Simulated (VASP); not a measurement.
Input of a VASP 6.6.1 run:

INCAR

```
SYSTEM = MgCd2Se3
PREC = Accurate
ENCUT = 600
EDIFF = 1E-6
ISMEAR = 0
SIGMA = 0.1
LREAL = .FALSE.
LASPH = .TRUE.
NELM = 100
ALGO = Normal
ISIF = 3
LWAVE = .FALSE.
LCHARG = .FALSE.
GGA = PE
IBRION = 2
NSW = 90
EDIFFG = -0.04
```

KPOINTS

```
Automatic mesh
0
G
  4 4 2
  0 0 0
```

Contents of POSCAR:

```
MgCd2Se3
1.0
    3.9220357500      0.0000000000      0.0000000000
    0.0000000000      3.9220357500      0.0000000000
    0.0000000000      0.0000000000      8.7124484700
Mg Cd Se
1 2 3
Direct
    0.5000000000      0.5000000000      0.0000000000
    0.5000000000      0.0000000000      0.7398749000
    0.0000000000      0.5000000000      0.2601251000
    0.5000000000      0.0000000000      0.3835413500
    0.0000000000      0.5000000000      0.6164586500
    0.0000000000      0.0000000000      0.0000000000
```

Potentials or basis: VASP PAW PBE potentials, release 64 (Mg, Cd, Se).

Command:

```sh
$ cat potpaw_PBE.64/Mg/POTCAR potpaw_PBE.64/Cd/POTCAR potpaw_PBE.64/Se/POTCAR > POTCAR
$ mpirun -np 1 vasp_std > vasp.out
```

(1) What does it give for the relaxed cell?

(2) Estimate the space group after relaxing (to 0.1 Å).

Results:

(1) a = 3.864 Å, b = 3.864 Å, c = 10.968 Å, α = 90.00°, β = 90.00°, γ = 90.00°.

(2) P-4m2 (No. 115).

Run time: a run of the PBE cell relaxation behind this (6 atoms in its input) needed 12 min (wall time) on one MPI rank of Intel Xeon Platinum 8488C (Sapphire Rapids). The host was shared with other jobs, which can slow a run.
